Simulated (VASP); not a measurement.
# AlGaAs2 (P-4m2) in VASP: further runs

Runs on AlGaAs2. Level: PBE. Tasks: single point.

Program: VASP 6.6.1. These are calculated values, not measurements. Logs are shortened: lines on timing, memory, paths and dates and some standing lists are left out, and cuts for length are marked.

### Step 1. The cell of the first run

It takes space group P-4m2 (No. 115, tetragonal). The conventional cell has a = 4.102 Å, b = 4.102 Å, c = 5.779 Å, α = 90.00°, β = 90.00°, γ = 90.00°. Within 3.3 Å of Al (site symmetry -4m2) lie 4 As at 2.50 Å. Within 3.3 Å of As (site symmetry 2mm) lie 2 Al at 2.50 Å and 2 Ga at 2.51 Å. Ga (site symmetry -4m2) has 4 As at 2.51 Å within 3.3 Å.

### Step 2. Single point, PBE (volume changed by +3%)

Contents of INCAR:

```
PREC = Accurate
ENCUT = 520
EDIFF = 1E-6
ISMEAR = 0
SIGMA = 0.01
LREAL = F
LASPH = T
NELM = 100
ALGO = Normal
ISIF = 2
LWAVE = F
LCHARG = F
GGA = PE
NBANDS = 21
```

Contents of KPOINTS:

```
Automatic mesh
0
Gamma
  6 6 4
```

Contents of POSCAR:

```
AlGaAs2
1.0
    4.1019930822      0.0000000000      0.0000000000
    0.0000000000      4.1019930822      0.0000000000
    0.0000000000      0.0000000000      5.7789711895
Al As Ga
1 2 1
Direct
    0.0000000000      0.0000000000      0.0000000000
    0.0000000000      0.5000000000      0.2483757772
    0.5000000000      0.0000000000      0.7516242228
    0.5000000000      0.5000000000      0.5000000000
```

Potentials or basis: VASP PAW PBE potentials, release 64 (Al, As, Ga_d).

Launch:

```
$ cat potpaw_PBE.64/Al/POTCAR potpaw_PBE.64/As/POTCAR potpaw_PBE.64/Ga_d/POTCAR > POTCAR
$ mpirun -np 1 vasp_std > vasp.out
```

OUTCAR:

```text
PREC = Accurate
   ENCUT = 520
   EDIFF = 1E-6
   ISMEAR = 0
   LREAL = F
   LASPH = T
   NELM = 100
   ISIF = 2
   GGA = PE

 ion  position               nearest neighbor table
   1  0.000  0.000  0.000-   2 2.50   3 2.50   2 2.50   3 2.50
   2  0.000  0.500  0.248-   1 2.50   1 2.50   4 2.51   4 2.51
   3  0.500  0.000  0.752-   1 2.50   1 2.50   4 2.51   4 2.51
   4  0.500  0.500  0.500-   2 2.51   3 2.51   3 2.51   2 2.51

  LATTYP: Found a simple tetragonal cell.
 ALAT       =     4.1019930822
 C/A-ratio  =     1.4088203158

  Lattice vectors:

 A1 = (   4.1019930822,   0.0000000000,   0.0000000000)
 A2 = (   0.0000000000,   4.1019930822,   0.0000000000)
 A3 = (   0.0000000000,   0.0000000000,   5.7789711895)

Analysis of symmetry for initial positions (statically):
=====================================================================
 Subroutine PRICEL returns:
 Original cell was already a primitive cell.

 Routine SETGRP: Setting up the symmetry group for a
 simple tetragonal supercell.

 Subroutine GETGRP returns: Found  8 space group operations
 (whereof  8 operations were pure point group operations)
 out of a pool of 16 trial point group operations.

The static configuration has the point symmetry D_2d.

Analysis of symmetry for dynamics (positions and initial velocities):
=====================================================================
 Subroutine PRICEL returns:
 Original cell was already a primitive cell.

 Routine SETGRP: Setting up the symmetry group for a
 simple tetragonal supercell.

 Subroutine GETGRP returns: Found  8 space group operations
 (whereof  8 operations were pure point group operations)
 out of a pool of 16 trial point group operations.

The dynamic configuration has the point symmetry D_2d.

 Subroutine INISYM returns: Found  8 space group operations
 (whereof  8 operations are pure point group operations),
 and found     1 'primitive' translations

----------------------------------------------------------------------------------------

                                     Primitive cell

  volume of cell :      97.2390

  direct lattice vectors                    reciprocal lattice vectors
     4.101993082  0.000000000  0.000000000     0.243783931  0.000000000  0.000000000
     0.000000000  4.101993082  0.000000000     0.000000000  0.243783931  0.000000000
     0.000000000  0.000000000  5.778971189     0.000000000  0.000000000  0.173041181

  length of vectors
     4.101993082  4.101993082  5.778971189     0.243783931  0.243783931  0.173041181

  position of ions in fractional coordinates (direct lattice)
     0.000000000  0.000000000  0.000000000
     0.000000000  0.500000000  0.248375777
     0.500000000  0.000000000  0.751624223
     0.500000000  0.500000000  0.500000000

  ion indices of the primitive-cell ions
   primitive index   ion index
                 1           1
                 2           2
                 3           3
                 4           4

----------------------------------------------------------------------------------------

 KPOINTS: Automatic mesh

Automatic generation of k-mesh.
 Grid dimensions read from file:
 generate k-points for:    6    6    4

 Generating k-lattice:

  Cartesian coordinates                     Fractional coordinates (reciprocal lattice)
     0.040630655  0.000000000  0.000000000     0.166666667  0.000000000  0.000000000
     0.000000000  0.040630655  0.000000000     0.000000000  0.166666667  0.000000000
     0.000000000  0.000000000  0.043260295     0.000000000  0.000000000  0.250000000

  Length of vectors
     0.040630655  0.040630655  0.043260295

  Shift w.r.t. Gamma in fractional coordinates (k-lattice)
     0.000000000  0.000000000  0.000000000

 Subroutine IBZKPT returns following result:
 ===========================================

 Found     30 irreducible k-points:

 Following reciprocal coordinates:
            Coordinates               Weight
  0.000000  0.000000  0.000000      1.000000
  0.166667  0.000000  0.000000      4.000000
  0.333333  0.000000  0.000000      4.000000
  0.500000  0.000000  0.000000      2.000000
  0.166667  0.166667  0.000000      4.000000
  0.333333  0.166667  0.000000      8.000000
[... 16 lines left out ...]
  0.333333  0.000000  0.500000      4.000000
  0.500000  0.000000  0.500000      2.000000
 [... further k-points ...]
   k-points           NKPTS =     30   k-points in BZ     NKDIM =     30   number of bands    NBANDS=     21
   number of dos      NEDOS =    301   number of ions     NIONS =      4
   total plane-waves  NPLWV =  49152
   dimension x,y,z NGX =    32 NGY =   32 NGZ =   48
   dimension x,y,z NGXF=    64 NGYF=   64 NGZF=   96
   ions per type =               1   2   1
   NGX,Y,Z   is equivalent  to a cutoff of  12.97, 12.97, 13.81 a.u.
   NGXF,Y,Z  is equivalent  to a cutoff of  25.94, 25.94, 27.62 a.u.
 SYSTEM =  unknown system
   PREC   = accura    normal or accurate (medium, high low for compatibility)
   ISTART =      0    job   : 0-new  1-cont  2-samecut
   ICHARG =      2    charge: 1-file 2-atom 10-const
   ISPIN  =      1    spin polarized calculation?
   LNONCOLLINEAR =      F non collinear calculations
   LSORBIT =      F    spin-orbit coupling
   LASPH  =      T    aspherical Exc in radial PAW
   ENCUT  =  520.0 eV  38.22 Ry    6.18 a.u.   7.63  7.63 10.75*2*pi/ulx,y,z
   NELM   =    100;   NELMIN=  2; NELMDL= -5     # of ELM steps
   EDIFF  = 0.1E-05   stopping-criterion for ELM
   LREAL  =      F    real-space projection
   EDIFFG = 0.1E-04   stopping-criterion for IOM
   NSW    =      0    number of steps for IOM
   IBRION =     -1    ionic relax: 0-MD 1-quasi-New 2-CG
   NFREE  =      0    steps in history (QN), initial steepest desc. (CG)
   ISIF   =      2    stress and relaxation
   ISYM   =      2    0-nonsym 1-usesym 2-fastsym
   POTIM  = 0.5000    time-step for ionic-motion
   TEBEG  =    0.0;   TEEND  =   0.0 temperature during run
   PSTRESS=    0.0 pullay stress
   NELECT =      26.0000    total number of electrons
   NUPDOWN=      -1.0000    fix difference up-down
   EMIN   =  10.00;   EMAX   =-10.00  energy-range for DOS
   EFERMI =   0.00;   METHOD = LEGACY
   ISMEAR =     0;   SIGMA  =   0.01  broadening in eV -4-tet -1-fermi 0-gaus
   EFERMI_NEDOS =   21; number of points for ismear=-14 and -15
   IALGO  =     38    algorithm
   IMIX   =      4    mixing-type and parameters
     AMIX     =   0.40;   BMIX     =  1.00
     AMIX_MAG =   1.60;   BMIX_MAG =  1.00
  volume/ion in A,a.u.               =      24.31       164.05
  Fermi-wavevector in a.u.,A,eV,Ry     =   1.054676  1.993049 15.134331  1.112342
  Thomas-Fermi vector in A             =   2.189845
   LORBIT       =      0    0 simple, 1 ext, 2 COOP (PROOUT), +10 PAW based schemes
   GGA     = PE    functional components
   LHFCALC =     F    Hartree Fock is set to
   AEXX    =    0.0000 exact exchange contribution
   IVDW    =     0    specifies the selected vdW correction
   LEPSILON=     F    determine dielectric tensor
   LRPA    =     F    only Hartree local field effects (RPA)
 non-spin polarized calculation
 Gauss-broadening in eV      SIGMA  =   0.01
  energy-cutoff  :      520.00
  volume of cell :       97.24
 maximum number of plane-waves:      2637
 NGX is ok and might be reduce to    32
   NGX = 15   NGY = 15   NGZ = 21

 number of electron      26.0000009 magnetization

 Free energy of the ion-electron system (eV)
  ---------------------------------------------------
  ext. energy  EPLUGINS =         0.00000000
  ---------------------------------------------------
  free energy    TOTEN  =       -17.62482639 eV

  energy without entropy =      -17.62482639  energy(sigma->0) =      -17.62482639

 E-fermi :   3.3905     XC(G=0):  -9.0176

 val. band max:        3.2847030048   @ k =   0.0000   0.0000   0.0000
 cond. band min:       3.9598489571   @ k =   0.0000   0.0000   0.0000
 fundamental gap:      0.6751459522
 Fermi energy:         3.3904709178

 k-point     1 :       0.0000    0.0000    0.0000
  band No.  band energies     occupation
      1     -11.2714      2.00000
      2     -11.2138      2.00000
      3     -11.2138      2.00000
      4     -11.1804      2.00000
      5     -11.1643      2.00000
      6      -8.5672      2.00000
[... 13 lines left out ...]
     20      11.1765      0.00000
     21      12.4910      0.00000

 k-point     2 :       0.1667    0.0000    0.0000
  band No.  band energies     occupation
      1     -11.2673      2.00000
      2     -11.2212      2.00000
      3     -11.2134      2.00000
      4     -11.1785      2.00000
      5     -11.1660      2.00000
      6      -8.3884      2.00000
[... 13 lines left out ...]
     20      11.3855      0.00000
     21      11.7783      0.00000

 k-point     3 :       0.3333    0.0000    0.0000
  band No.  band energies     occupation
      1     -11.2608      2.00000
      2     -11.2339      2.00000
      3     -11.2127      2.00000
      4     -11.1744      2.00000
      5     -11.1694      2.00000
      6      -7.8957      2.00000
[... 13 lines left out ...]
     20      10.1694      0.00000
     21      10.4746      0.00000

 k-point     4 :       0.5000    0.0000    0.0000
  band No.  band energies     occupation
      1     -11.2598      2.00000
      2     -11.2381      2.00000
      3     -11.2124      2.00000
      4     -11.1721      2.00000
      5     -11.1711      2.00000
      6      -7.3222      2.00000
[... 13 lines left out ...]
     20       8.9564      0.00000
     21       9.2510      0.00000

 k-point     5 :       0.1667    0.1667    0.0000
  band No.  band energies     occupation
      1     -11.2636      2.00000
      2     -11.2259      2.00000
      3     -11.2140      2.00000
      4     -11.1770      2.00000
      5     -11.1678      2.00000
      6      -8.2127      2.00000
[... 13 lines left out ...]
     20      10.1413      0.00000
     21      10.3474      0.00000
[... 382 lines left out ...]
     20       9.9759      0.00000
     21       9.9766      0.00000

 k-point    22 :       0.1667    0.0000    0.5000
  band No.  band energies     occupation
      1     -11.2700      2.00000
      2     -11.2214      2.00000
      3     -11.2137      2.00000
      4     -11.1776      2.00000
      5     -11.1660      2.00000
      6      -7.7673      2.00000
[... 13 lines left out ...]
     20       9.0450      0.00000
     21       9.3997      0.00000

 k-point    23 :       0.3333    0.0000    0.5000
  band No.  band energies     occupation
      1     -11.2635      2.00000
      2     -11.2340      2.00000
      3     -11.2130      2.00000
      4     -11.1734      2.00000
      5     -11.1694      2.00000
      6      -7.4398      2.00000
[... 13 lines left out ...]
     20      10.3085      0.00000
     21      10.5353      0.00000

 k-point    24 :       0.5000    0.0000    0.5000
  band No.  band energies     occupation
      1     -11.2622      2.00000
      2     -11.2383      2.00000
      3     -11.2126      2.00000
      4     -11.1712      2.00000
      5     -11.1711      2.00000
      6      -7.2442      2.00000
[... 13 lines left out ...]
     20      10.8605      0.00000
     21      10.9854      0.00000

 [... further k-points ...]
[... 5 lines left out ...]
  --------------------------------------------------------------------------------------
  -------------------------------------------------------------------------------------
  Total       -0.9881508     -0.9881508     -0.9799336      0.0000000      0.0000000      0.0000000
  in kB      -16.2814639    -16.2814639    -16.1460703      0.0000000      0.0000000      0.0000000
  external PRESSURE =     -16.2363327 kB  Pullay stress =       0.0000000 kB

 VOLUME and BASIS-vectors are now :
 -----------------------------------------------------------------------------
  energy-cutoff  :      520.00
  volume of cell :       97.24
      direct lattice vectors                 reciprocal lattice vectors
     4.101993082  0.000000000  0.000000000     0.243783931  0.000000000  0.000000000
     0.000000000  4.101993082  0.000000000     0.000000000  0.243783931  0.000000000
     0.000000000  0.000000000  5.778971189     0.000000000  0.000000000  0.173041181

 POSITION                                       TOTAL-FORCE (eV/Angst)
 -----------------------------------------------------------------------------------
      0.00000      0.00000      0.00000        -0.000000      0.000000      0.000000
      0.00000      2.05100      1.43536        -0.000000      0.000000     -0.013215
      2.05100      0.00000      4.34361         0.000000      0.000000      0.013215
      2.05100      2.05100      2.88949        -0.000000     -0.000000      0.000000
 -----------------------------------------------------------------------------------
    total drift:                                0.000000      0.000000     -0.000000

  FREE ENERGIE OF THE ION-ELECTRON SYSTEM (eV)
  ---------------------------------------------------
  free  energy   TOTEN  =       -17.6248263925 eV

  energy  without entropy=      -17.6248263925  energy(sigma->0) =      -17.62482639
```

Run time: 30 s. Hardware: 1 thread of AMD EPYC 9R45 (Zen 5), shared host; peak memory 0.21 GiB.

What came out:

| Property | Result |
| --- | --- |
| Free energy | -17.6248 eV |
| Pressure | -1.6 GPa |
| Largest force | 0.013 eV/Å |
| Band gap on the k mesh | 0.68 eV, direct |

Forces on the atoms (eV/Å):
```
Al   0.000  0.000  0.000
As   0.000  0.000 -0.013
As   0.000  0.000  0.013
Ga   0.000  0.000  0.000
```

### Step 3. Single point, PBE (volume changed by +6%)

Contents of INCAR:

```
PREC     = Accurate       # precision mode
ENCUT    = 520            # plane-wave cutoff, eV
EDIFF    = 1E-6           # SCF threshold, eV
ISMEAR   = 0              # smearing method
SIGMA    = 0.01           # smearing width, eV
LREAL    = F              # projectors in reciprocal space
LASPH    = T              # aspherical terms in the spheres
NELM     = 60             # most SCF steps
ALGO     = Normal         # electronic algorithm
ISIF     = 2              # what is computed and relaxed
LWAVE    = F              # write WAVECAR
LCHARG   = F              # write CHGCAR
GGA      = PE             # functional
NBANDS   = 21             # bands
```

KPOINTS is that of step 2.

Contents of POSCAR:

```
AlGaAs2
1.0
    4.1414377431      0.0000000000      0.0000000000
    0.0000000000      4.1414377431      0.0000000000
    0.0000000000      0.0000000000      5.8345416291
Al As Ga
1 2 1
Direct
    0.0000000000      0.0000000000      0.0000000000
    0.0000000000      0.5000000000      0.2483757772
    0.5000000000      0.0000000000      0.7516242228
    0.5000000000      0.5000000000      0.5000000000
```

Potentials or basis: VASP PAW PBE potentials, release 64 (Al, As, Ga_d).

Launch:

```
$ cat potpaw_PBE.64/Al/POTCAR potpaw_PBE.64/As/POTCAR potpaw_PBE.64/Ga_d/POTCAR > POTCAR
$ mpirun -np 1 vasp_std > vasp.out
```

Wall time 30 s (1 thread of AMD EPYC 9R45 (Zen 5), shared host); peak memory 0.21 GiB.

It converged, with:

- Free energy: -17.5822 eV
- Pressure: -3.1 GPa
- Largest force: 0.023 eV/Å
- Band gap on the k mesh: 0.49 eV, direct

Forces in eV/Å, atoms in the order of the input:
```
Al   0.000  0.000  0.000
As   0.000  0.000 -0.023
As   0.000  0.000  0.023
Ga   0.000  0.000  0.000
```

Levels at points of the mesh, in eV from the valence-band top:
```tsv
k point	band 11	band 12	band 13	band 14	band 15	band 16
(0.00, 0.00, 0.00)	-0.02	0.00	0.00	0.49	1.65	2.05
(0.50, 0.00, 0.00)	-2.72	-1.00	-0.90	2.66	2.99	5.33
(0.50, 0.50, 0.00)	-2.13	-2.13	-2.12	1.52	1.62	1.62
(0.00, 0.00, 0.50)	-1.42	-1.25	-1.25	2.02	2.48	3.22
(0.50, 0.00, 0.50)	-0.90	-0.82	-0.81	0.82	1.72	4.45
(0.50, 0.50, 0.50)	-2.89	-2.69	-2.69	4.32	4.47	4.47
```

 A k mesh can miss the band edges.
